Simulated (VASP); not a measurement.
Wanted: the native input for a VASP 6.6.1 run.

| Item | Value |
| --- | --- |
| Task | relaxation of cell and atoms |
| Functional | PBE |
| Potentials or basis | VASP PAW PBE potentials, release 64 (Pd) |
| Cutoff | 600 eV |
| k mesh | 16 × 16 × 9 |
| Occupations | fermi-dirac, width 0.08 eV |
| Spin | no spin polarisation |
| Target pressure | 0.67 GPa |
| Dipole correction | no |
| Further INCAR settings | ALGO = Normal; EDIFF = 1e-07; IBRION = 2; EDIFFG = -0.005; NSW = 32; ISIF = 3 |

The structure of Pd lies in POSCAR:

```
Pd
1.0
    2.7708496918      0.0000000000      0.0000000000
   -1.3854248459      2.3996262232      0.0000000000
    0.0000000000      0.0000000000      4.6199137240
Pd
2
Direct
    0.3333333333      0.6666666667      0.2500000000
    0.6666666667      0.3333333333      0.7500000000
```

This isn't the form of Pd at room conditions, which is fcc.

These files were run (other wordings do the same):

INCAR

```
  ALGO = Normal
  EDIFF = 1E-7
  EDIFFG = -0.005
  ENCUT = 600
  GGA = PE
  IBRION = 2
  ISIF = 3
  ISMEAR = -1
  LASPH = True
  LCHARG = False
  LREAL = False
  LWAVE = False
  NELM = 60
  NSW = 32
  PREC = Accurate
  PSTRESS = 6.7
  SIGMA = 0.08
```

KPOINTS

```
k-points
0
Gamma
  16 16 9
```

Potentials or basis: VASP PAW PBE potentials, release 64 (Pd).

Launch:

```bash
$ cat potpaw_PBE.64/Pd/POTCAR > POTCAR
$ mpirun -np 1 vasp_std > vasp.out
```

Results of the run:

- Relaxed volume: 15.33 Å³/atom
- Relaxed cell: a = 2.769 Å, b = 2.769 Å, c = 4.616 Å, α = 90.00°, β = 90.00°, γ = 120.00°
- Space group after relaxing (to 0.1 Å): P6_3/mmc (No. 194)
- Energy change on relaxing (the run minimises the enthalpy): +0.1 meV/atom
- Ionic steps: 3
- Pressure after relaxing: 0.7 GPa
- Band gap on the k mesh: zero (bands 10 and 11 overlap by 0.78 eV)

Caveat: the cell is relaxed towards a set pressure, so the run minimises the enthalpy, not the energy.

Wall time 6.2 min on 1 thread of Intel Xeon 8259CL, on a shared host, peak memory 0.19 GiB.
